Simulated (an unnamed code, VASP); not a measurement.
# HfO2 in VASP and in the unnamed code

```
CELL_PARAMETERS angstrom
0.00000 2.54760 2.54760
2.54760 0.00000 2.54760
2.54760 2.54760 0.00000
ATOMIC_POSITIONS crystal
Hf 0.00000 0.00000 0.00000
O 0.25000 0.25000 0.25000
O 0.75000 0.75000 0.75000
```

Alike in both runs: task relaxation of cell and atoms; functional PBE; k mesh 8 × 8 × 8; occupations gaussian, width 0.02 eV; no spin polarisation.

```csv
,VASP,unnamed code
version,VASP 6.6.1,unnamed code
potentials or method,"VASP PAW PBE potentials, release 64 (Hf_pv, O)","scalar-relativistic, plane waves, PAW"
plane-wave cutoff (eV),600,420
valence electrons in the cell,22,38
```

```csv
,VASP,unnamed code,unnamed code less VASP
"gap on the k mesh at the Fermi level, each at its own relaxed structure (eV)",3.80,3.75,-0.056
relaxed volume (Å³/atom),10.86,11.04,+0.173
relaxed length of the cell vector where the two differ most in proportion (Å),3.586,3.604,+0.0189
```

VASP's potentials hold 22 valence electrons a cell and the unnamed code's 38, so a difference there can come from the potentials and not from the codes.

Neither program's run includes spin-orbit coupling.

Cost of the runs:

|  | VASP | unnamed code |
| --- | --- | --- |
| wall time | not given | 2.5 s |
| run on | 1 core | 2 threads |
| processor | Intel Xeon 8259CL | AMD EPYC 7R13 (Zen 3) |
| launch command | `mpirun -np 1 vasp_std > vasp.out` | `dft run input.yaml --threads 2 --pin off --max-ram 22528MiB --backend cpu --events-out ev --progress --plain --runs-dir out` |

Each time is that of a single run on a shared host, so it is rough. The unnamed code's time covers its whole relaxation, of 4 steps. The unnamed code was a development build. These times show the scale of the cost.
